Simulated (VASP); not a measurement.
# Zn (Immm) in VASP: further runs

Runs on Zn. Level: PBE. Tasks: single point.

Everything below comes from runs of VASP 6.6.1. Logs are shortened: lines on timing, memory, paths and dates and some standing lists are left out, and cuts for length are marked.

## 1. The cell of the first run

Symmetry: Immm, No. 71, orthorhombic system. The conventional cell has a = 2.584 Å, b = 2.972 Å, c = 3.837 Å, α = 90.00°, β = 90.00°, γ = 90.00°. Within 3.4 Å of Zn (site symmetry mmm) lie 12 Zn at 2.58 to 2.97 Å.

## 2. Single point, PBE (engineering shear strain xy -0.1400, normal strain along z -0.0233)

The input, INCAR:

```
SYSTEM = Zn
PREC     = Accurate       ! precision mode
ENCUT    = 520            ! plane-wave cutoff, eV
EDIFF    = 1E-7           ! SCF threshold, eV
ISMEAR   = 0              ! smearing method
SIGMA    = 0.15           ! smearing width, eV
LREAL    = .False.        ! projectors in reciprocal space
LASPH    = .True.         ! aspherical terms in the spheres
NELM     = 100            ! most SCF steps
ALGO     = Fast           ! electronic algorithm
ISIF     = 2              ! what is computed and relaxed
LWAVE    = .False.        ! write WAVECAR
LCHARG   = .True.         ! write CHGCAR
GGA      = PE             ! functional
LELF     = .True.         ! ELF
LVHAR    = .True.       
NBANDS   = 12             ! bands
```

The input, KPOINTS:

```
Automatic mesh
0
Gamma
  20 20 20
  0 0 0
```

The input, POSCAR:

```
Zn
1.0
   -0.1375037539      1.9643393415      1.9185702348
    1.9643393415     -0.1375037539      1.9185702348
    1.8268355876      1.8268355876      0.0000000000
Zn
1
Direct
    0.0000000000      0.0000000000      0.0000000000
```

Potentials or basis: VASP PAW PBE potentials, release 64 (Zn).

Command:

```sh
$ cat potpaw_PBE.64/Zn/POTCAR > POTCAR
$ mpirun -np 1 vasp_std > vasp.out
```

OUTCAR:

```text
SYSTEM = Zn
   PREC = Accurate
   ENCUT = 520
   EDIFF = 1E-7
   ISMEAR = 0
   LREAL = .False.
   LASPH = .True.
   NELM = 100
   ISIF = 2
   GGA = PE

 ion  position               nearest neighbor table
   1  0.000  0.000  0.000-

  LATTYP: Found a body centered orthorhombic cell.
 ALAT       =     2.5835356642
 B/A-ratio  =     1.1505376344
 C/A-ratio  =     1.4852283724

  Lattice vectors:

 A1 = (   0.1375037539,  -1.9643393415,  -1.9185702348)
 A2 = (  -0.1375037539,   1.9643393415,  -1.9185702348)
 A3 = (   1.9643393415,  -0.1375037539,   1.9185702348)

Analysis of symmetry for initial positions (statically):
=====================================================================
 Subroutine PRICEL returns:
 Original cell was already a primitive cell.

 Routine SETGRP: Setting up the symmetry group for a
 body centered orthorhombic supercell.

 Subroutine GETGRP returns: Found  8 space group operations
 (whereof  8 operations were pure point group operations)
 out of a pool of  8 trial point group operations.

The static configuration has the point symmetry D_2h.

Analysis of symmetry for dynamics (positions and initial velocities):
=====================================================================
 Subroutine PRICEL returns:
 Original cell was already a primitive cell.

 Routine SETGRP: Setting up the symmetry group for a
 body centered orthorhombic supercell.

 Subroutine GETGRP returns: Found  8 space group operations
 (whereof  8 operations were pure point group operations)
 out of a pool of  8 trial point group operations.

The dynamic configuration has the point symmetry D_2h.

 Subroutine INISYM returns: Found  8 space group operations
 (whereof  8 operations are pure point group operations),
 and found     1 'primitive' translations

----------------------------------------------------------------------------------------

                                     Primitive cell

  volume of cell :      14.7336

  direct lattice vectors                    reciprocal lattice vectors
    -0.137503754  1.964339341  1.918570235    -0.237886454  0.237886454  0.260610736
     1.964339341 -0.137503754  1.918570235     0.237886454 -0.237886454  0.260610736
     1.826835588  1.826835588  0.000000000     0.273697318  0.273697318 -0.260610736

  length of vectors
     2.749263188  2.749263188  2.583535664     0.425555972  0.425555972  0.466624473

  position of ions in fractional coordinates (direct lattice)
     0.000000000  0.000000000  0.000000000

  ion indices of the primitive-cell ions
   primitive index   ion index
                 1           1

----------------------------------------------------------------------------------------

 KPOINTS: Automatic mesh

Automatic generation of k-mesh.
 Grid dimensions read from file:
 generate k-points for:   20   20   20

 Generating k-lattice:

  Cartesian coordinates                     Fractional coordinates (reciprocal lattice)
    -0.011894323  0.011894323  0.013030537     0.050000000  0.000000000  0.000000000
     0.011894323 -0.011894323  0.013030537     0.000000000  0.050000000  0.000000000
     0.013684866  0.013684866 -0.013030537     0.000000000  0.000000000  0.050000000

  Length of vectors
     0.021277799  0.021277799  0.023331224

  Shift w.r.t. Gamma in fractional coordinates (k-lattice)
     0.000000000  0.000000000  0.000000000

 Subroutine IBZKPT returns following result:
 ===========================================

 Found   1166 irreducible k-points:

 Following reciprocal coordinates:
            Coordinates               Weight
  0.000000  0.000000  0.000000      1.000000
  0.050000  0.000000  0.000000      4.000000
  0.100000  0.000000  0.000000      4.000000
  0.150000  0.000000  0.000000      4.000000
  0.200000  0.000000  0.000000      4.000000
  0.250000  0.000000  0.000000      4.000000
[... 16 lines left out ...]
 -0.400000  0.050000  0.000000      4.000000
 -0.350000  0.050000  0.000000      4.000000
 [... further k-points ...]
   k-points           NKPTS =   1166   k-points in BZ     NKDIM =   1166   number of bands    NBANDS=     12
   number of dos      NEDOS =    301   number of ions     NIONS =      1
   total plane-waves  NPLWV =   8000
   dimension x,y,z NGX =    20 NGY =   20 NGZ =   20
   dimension x,y,z NGXF=    40 NGYF=   40 NGZF=   40
   ions per type =               1
   NGX,Y,Z   is equivalent  to a cutoff of  12.09, 12.09, 12.87 a.u.
   NGXF,Y,Z  is equivalent  to a cutoff of  24.19, 24.19, 25.74 a.u.
 SYSTEM =  Zn
   PREC   = accura    normal or accurate (medium, high low for compatibility)
   ISTART =      0    job   : 0-new  1-cont  2-samecut
   ICHARG =      2    charge: 1-file 2-atom 10-const
   ISPIN  =      1    spin polarized calculation?
   LNONCOLLINEAR =      F non collinear calculations
   LSORBIT =      F    spin-orbit coupling
   LASPH  =      T    aspherical Exc in radial PAW
   ENCUT  =  520.0 eV  38.22 Ry    6.18 a.u.   5.11  5.11  4.80*2*pi/ulx,y,z
   NELM   =    100;   NELMIN=  2; NELMDL= -5     # of ELM steps
   EDIFF  = 0.1E-06   stopping-criterion for ELM
   LREAL  =      F    real-space projection
   EDIFFG = 0.1E-05   stopping-criterion for IOM
   NSW    =      0    number of steps for IOM
   IBRION =     -1    ionic relax: 0-MD 1-quasi-New 2-CG
   NFREE  =      0    steps in history (QN), initial steepest desc. (CG)
   ISIF   =      2    stress and relaxation
   ISYM   =      2    0-nonsym 1-usesym 2-fastsym
   POTIM  = 0.5000    time-step for ionic-motion
   TEBEG  =    0.0;   TEEND  =   0.0 temperature during run
   PSTRESS=    0.0 pullay stress
   NELECT =      12.0000    total number of electrons
   NUPDOWN=      -1.0000    fix difference up-down
   EMIN   =  10.00;   EMAX   =-10.00  energy-range for DOS
   EFERMI =   0.00;   METHOD = LEGACY
   ISMEAR =     0;   SIGMA  =   0.15  broadening in eV -4-tet -1-fermi 0-gaus
   EFERMI_NEDOS =   21; number of points for ismear=-14 and -15
   IALGO  =     68    algorithm
   IMIX   =      4    mixing-type and parameters
     AMIX     =   0.40;   BMIX     =  1.00
     AMIX_MAG =   1.60;   BMIX_MAG =  1.00
  volume/ion in A,a.u.               =      14.73        99.43
  Fermi-wavevector in a.u.,A,eV,Ry     =   1.528854  2.889116 31.802195  2.337395
  Thomas-Fermi vector in A             =   2.636556
   LORBIT       =      0    0 simple, 1 ext, 2 COOP (PROOUT), +10 PAW based schemes
   GGA     = PE    functional components
   LHFCALC =     F    Hartree Fock is set to
   AEXX    =    0.0000 exact exchange contribution
   IVDW    =     0    specifies the selected vdW correction
   LEPSILON=     F    determine dielectric tensor
   LRPA    =     F    only Hartree local field effects (RPA)
 non-spin polarized calculation
 RMM-DIIS sequential band-by-band and
 Gauss-broadening in eV      SIGMA  =   0.15
  energy-cutoff  :      520.00
  volume of cell :       14.73
 maximum number of plane-waves:       408
   NGX = 11   NGY = 11   NGZ =  9

 number of electron      12.0000001 magnetization

 Free energy of the ion-electron system (eV)
  ---------------------------------------------------
  ext. energy  EPLUGINS =         0.00000000
  ---------------------------------------------------
  free energy    TOTEN  =        -1.08308665 eV

  energy without entropy =       -1.07964613  energy(sigma->0) =       -1.08136639

 E-fermi :   3.2810     XC(G=0): -11.7207

 val. band max:        3.2716591287   @ k =  -0.3500   0.2500   0.1000
 cond. band min:       3.2871903634   @ k =  -0.4000  -0.4500   0.2500
 fundamental gap:      0.0155312347
 Fermi energy:         3.2810121940

 k-point     1 :       0.0000    0.0000    0.0000
  band No.  band energies     occupation
      1      -7.3066      2.00000
      2      -4.6286      2.00000
      3      -4.5179      2.00000
      4      -4.2506      2.00000
      5      -4.0226      2.00000
      6      -3.9642      2.00000
      7      19.2817      0.00000
      8      19.6172      0.00000
      9      22.2875      0.00000
     10      23.7272      0.00000
     11      25.0530      0.00000
     12      25.1400      0.00000

 k-point     2 :       0.0500    0.0000    0.0000
  band No.  band energies     occupation
      1      -7.2373      2.00000
      2      -4.6253      2.00000
      3      -4.5196      2.00000
      4      -4.2437      2.00000
      5      -4.0219      2.00000
      6      -3.9665      2.00000
      7      18.0658      0.00000
      8      19.4085      0.00000
      9      22.9699      0.00000
     10      24.5102      0.00000
     11      24.7859      0.00000
     12      25.1487      0.00000

 k-point     3 :       0.1000    0.0000    0.0000
  band No.  band energies     occupation
      1      -7.0322      2.00000
      2      -4.6153      2.00000
      3      -4.5228      2.00000
      4      -4.2266      2.00000
      5      -4.0170      2.00000
      6      -3.9720      2.00000
      7      15.8496      0.00000
      8      19.2874      0.00000
      9      23.4893      0.00000
     10      24.1049      0.00000
     11      24.8438      0.00000
     12      27.0303      0.00000

 k-point     4 :       0.1500    0.0000    0.0000
  band No.  band energies     occupation
      1      -6.7020      2.00000
      2      -4.5941      2.00000
      3      -4.5234      2.00000
      4      -4.2091      2.00000
      5      -3.9998      2.00000
      6      -3.9772      2.00000
      7      13.5819      0.00000
      8      19.1596      0.00000
      9      23.4057      0.00000
     10      23.8347      0.00000
     11      24.9379      0.00000
     12      28.8690      0.00000

 k-point     5 :       0.2000    0.0000    0.0000
  band No.  band energies     occupation
      1      -6.2756      2.00000
      2      -4.5370      2.00000
      3      -4.5197      2.00000
      4      -4.2027      2.00000
      5      -3.9769      2.00000
      6      -3.9619      2.00000
      7      11.3799      0.00000
      8      19.0598      0.00000
      9      22.7682      0.00000
     10      23.8013      0.00000
     11      25.4276      0.00000
     12      27.5679      0.00000
[... 228 lines left out ...]
      1      -5.2842      2.00000
      2      -4.5661      2.00000
      3      -4.2548      2.00000
      4      -3.9188      2.00000
      5      -3.6774      2.00000
      6      -0.1351      2.00000
      7       1.2186      2.00000
      8      18.3574      0.00000
      9      20.4500      0.00000
     10      22.0795      0.00000
     11      24.1433      0.00000
     12      25.1485      0.00000

 k-point    22 :      -0.4500    0.0500    0.0000
  band No.  band energies     occupation
      1      -5.2846      2.00000
      2      -4.5684      2.00000
      3      -4.2539      2.00000
      4      -3.9083      2.00000
      5      -3.6915      2.00000
      6      -0.6477      2.00000
      7       1.8027      2.00000
      8      17.8257      0.00000
      9      20.7177      0.00000
     10      22.3012      0.00000
     11      24.5513      0.00000
     12      24.9676      0.00000

 k-point    23 :      -0.4000    0.0500    0.0000
  band No.  band energies     occupation
      1      -5.2913      2.00000
      2      -4.5637      2.00000
      3      -4.2464      2.00000
      4      -3.9152      2.00000
      5      -3.7282      2.00000
      6      -1.8046      2.00000
      7       3.3218      0.70024
      8      17.4002      0.00000
      9      21.1181      0.00000
     10      22.6239      0.00000
     11      24.9409      0.00000
     12      25.0544      0.00000

 k-point    24 :      -0.3500    0.0500    0.0000
  band No.  band energies     occupation
      1      -5.3219      2.00000
      2      -4.5540      2.00000
      3      -4.2333      2.00000
      4      -3.9441      2.00000
      5      -3.7830      2.00000
      6      -2.8347      2.00000
      7       5.0269      0.00000
      8      17.0885      0.00000
      9      21.6373      0.00000
     10      23.0437      0.00000
     11      25.0774      0.00000
     12      25.5885      0.00000

 [... further k-points ...]

------------------------ aborting loop because EDIFF is reached ----------------------------------------

  FORCE on cell =-STRESS in cart. coord.  units (eV):
  Direction    XX          YY          ZZ          XY          YZ          ZX
  --------------------------------------------------------------------------------------
  -------------------------------------------------------------------------------------
  Total        0.3134348      0.3134348      0.2726091      0.0263369      0.0000000      0.0000000
  in kB       34.0839831     34.0839831     29.6444512      2.8639697      0.0000000      0.0000000
  external PRESSURE =      32.6041391 kB  Pullay stress =       0.0000000 kB

 VOLUME and BASIS-vectors are now :
 -----------------------------------------------------------------------------
  energy-cutoff  :      520.00
  volume of cell :       14.73
      direct lattice vectors                 reciprocal lattice vectors
    -0.137503754  1.964339341  1.918570235    -0.237886454  0.237886454  0.260610736
     1.964339341 -0.137503754  1.918570235     0.237886454 -0.237886454  0.260610736
     1.826835588  1.826835588  0.000000000     0.273697318  0.273697318 -0.260610736

 POSITION                                       TOTAL-FORCE (eV/Angst)
 -----------------------------------------------------------------------------------
      0.00000      0.00000      0.00000         0.000000      0.000000      0.000000
 -----------------------------------------------------------------------------------
    total drift:                                0.000000      0.000000      0.000000

  FREE ENERGIE OF THE ION-ELECTRON SYSTEM (eV)
  ---------------------------------------------------
  free  energy   TOTEN  =        -1.0830866543 eV

  energy  without entropy=       -1.0796461335  energy(sigma->0) =       -1.08136639
```

Run time: 66 s. Hardware: 1 thread of Intel Xeon 6975P-C (Granite Rapids), shared host; peak memory 0.29 GiB.

What came out:

- Free energy: -1.0831 eV
- Pressure: 3.3 GPa
- Band gap on the k mesh: zero (bands 6 and 7 overlap by 4.14 eV)

Stress tensor (GPa, compression positive):
```
3.41 0.29 0.00
0.29 3.41 0.00
0.00 0.00 2.96
```

Levels at points of the mesh, in eV from the Fermi level:
```
           k point  band 2  band 3  band 4  band 5  band 6  band 7  band 8  band 9  band 10  band 11
(0.00, 0.00, 0.00)   -7.91   -7.80   -7.53   -7.30   -7.25   16.00   16.34   19.01    20.45    21.77
(0.50, 0.00, 0.00)   -7.84   -7.55   -7.16   -6.96   -3.43   -2.20   16.08   17.63    19.23    19.56
(0.50, 0.50, 0.00)   -8.35   -7.01   -6.93   -6.93   -0.81    2.16    5.70   10.02    11.34    15.68
(0.00, 0.00, 0.50)   -7.93   -7.57   -7.05   -6.91   -2.51   -0.31   13.54   14.28    17.24    18.11
(0.50, 0.00, 0.50)   -8.36   -7.11   -6.95   -6.87   -1.12    1.82    8.80    8.91    12.50    13.86
```

Caveat: the cell differs from its parent crystal (engineering shear strain xy -0.1400, normal strain along z -0.0233); the cell stands under pressure.

[end of part 1 of 3]
